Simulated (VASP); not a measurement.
# Nb3HAu2: single point with r2SCAN

Crystal: Nb3HAu2.

```
Nb Au H
1.0
    -1.70667    1.70667    7.96866
     1.70667   -1.70667    7.96866
     1.70667    1.70667   -7.96866
Nb Au H
3 2 1
Direct
  0.40640 0.40640 0.00000
  0.59360 0.59360 0.00000
  0.00000 0.00000 0.00000
  0.19212 0.19212 0.00000
  0.80788 0.80788 0.00000
  0.25000 0.75000 0.50000
```

```
Program             : VASP 6.6.1
Task                : single point
Functional          : r2SCAN
Potentials or basis : VASP PAW PBE potentials, release 64 (Nb_sv, Au, H)
Cutoff              : 550 eV
k mesh              : 12 × 12 × 12
Occupations         : gaussian, width 0.1 eV
Spin                : no spin polarisation
```

```json
{"Pressure": "-0.1 GPa", "Largest force": "0.025 eV/Å", "Band gap on the k mesh": "zero (bands 31 and 32 overlap by 0.67 eV)"}
```

Forces in eV/Å, atoms in the order of the input:
```
Nb   0.000  0.000  0.025
Nb   0.000  0.000 -0.025
Nb   0.000  0.000  0.000
Au   0.000  0.000 -0.014
Au   0.000  0.000  0.014
H    0.000  0.000  0.000
```

Levels at points of the mesh, in eV from the Fermi level:
```csv
k point,band 29,band 30,band 31,band 32,band 33,band 34
"(0.00, 0.00, 0.00)",-0.10,0.20,0.20,0.51,0.51,1.62
"(0.50, 0.00, 0.00)",-1.48,-1.09,-1.00,-0.01,0.73,1.79
"(0.50, 0.50, 0.00)",-1.38,-1.17,-0.08,1.26,1.50,1.73
"(0.50, 0.50, 0.50)",-0.07,0.11,0.11,0.24,0.24,0.69
```

Run time: 2.5 h on 1 thread of Intel(R) Xeon(R) Platinum 8488C (Sapphire Rapids) (shared host), peak memory 1.1 GiB.

Caveat: the PAW data sets were made with another functional, which shifts forces and pressure a little; spin-orbit coupling is left out, which moves the levels of the heavy elements.
